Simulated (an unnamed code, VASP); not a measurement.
AlNi: VASP beside the unnamed code

Contents of INCAR:

```
PREC = Accurate
ENCUT = 520
EDIFF = 1E-7
ISMEAR = 0
SIGMA = 0.15
LREAL = F
LASPH = T
NELM = 60
ALGO = Normal
ISIF = 2
LWAVE = F
LCHARG = F
GGA = PE
NBANDS = 14
```

The input KPOINTS:

```
regular mesh
0
Gamma
  20 20 20
```

The input POSCAR:

```
AlNi
1.0
    2.9654106162      0.0000000000      0.0000000000
    0.0000000000      2.9654106162      0.0000000000
    0.0000000000      0.0000000000      2.9654106162
Al Ni
1 1
Direct
    0.0000000000      0.0000000000      0.0000000000
    0.5000000000      0.5000000000      0.5000000000
```

Input for the unnamed code:

```yaml
crystal:
  lattice:
    - [2.9654106162, 0.0, 0.0]
    - [0.0, 2.9654106162, 0.0]
    - [0.0, 0.0, 2.9654106162]
  atoms:
    - { symbol: Al, position: [0.0, 0.0, 0.0] }
    - { symbol: Ni, position: [0.5, 0.5, 0.5] }
basis:
  ecutwfc: 420
kpoints:
  mp_grid: { grid: [20, 20, 20] }
hamiltonian:
  xc: pbe
scf:
  occupations: { method: gaussian, width: 0.15 }
output:
  forces: true
  stress: true
  eigenvalues: true
```

Change from the starting cell: strain +0.025 along x and y, +0.025 along z, atoms carried along.

Alike in both runs: task single point; functional PBE; k mesh 20 × 20 × 20; occupations gaussian, width 0.15 eV; no spin polarisation.

|  | VASP | unnamed code |
| --- | --- | --- |
| version | VASP 6.6.1 | unnamed code |
| potentials or method | VASP PAW PBE potentials, release 64 (Al, Ni) | scalar-relativistic, plane waves, PAW |
| plane-wave cutoff (eV) | 520 | 420 |
| valence electrons in the cell | 13 | 21 |

```csv
,VASP,unnamed code,unnamed code less VASP
gap on the k mesh at the Fermi level (eV),none,none,-
pressure (GPa),-10.0,-10.0,-0.05
```

A gap of «none» marks a metal or a gap that the smearing closes. VASP's potentials hold 13 valence electrons a cell and the unnamed code's 21, so a difference there can come from the potentials and not from the codes.

Cost of the runs:

|  | VASP | unnamed code |
| --- | --- | --- |
| wall time | not given | 2 s |
| run on | 1 core | 2 threads |
| processor | Intel Xeon 8259CL | Arm Neoverse V2 |
| launch command | `mpirun -np 1 vasp_std > vasp.out` | `dft run input.yaml --threads 2 --pin off --max-ram 5120MiB --backend cpu --events-out ev --progress --plain --runs-dir out` |

Each run was timed once on a shared host, so it is rough. A run may also have computed things that aren't shown. The unnamed code was a development build. These times show the scale of the cost.
